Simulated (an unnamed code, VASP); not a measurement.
Cs in VASP and in the unnamed code

```
Cs
1.0
     5.20015    0.00000    0.00000
     0.00000    5.20015    0.00000
     0.00000    0.00000    5.20015
Cs
1
Direct
  0.00000 0.00000 0.00000
```

Alike in both runs: functional revPBE; k mesh 7 × 7 × 7; occupations fermi-dirac, width 0.1 eV; no spin polarisation.

The unnamed code relaxed the structure, and its values are those at the end. VASP's run is a single point on that final structure, the one shown.

|  | VASP | unnamed code |
| --- | --- | --- |
| version | VASP 6.6.1 | unnamed code |
| potentials or method | VASP PAW PBE potentials, release 64 (Cs_sv) | plane waves (420 eV) with PAW, scalar-relativistic |
| plane-wave cutoff (eV) | 500 | 420 |
| valence electrons in the cell | 9 | 9 |

```csv
,VASP,unnamed code,unnamed code less VASP
pressure (GPa),0.0,0.0,+0.01
```

VASP's potentials were made for PBE, not for revPBE.

Spin-orbit coupling is off throughout.
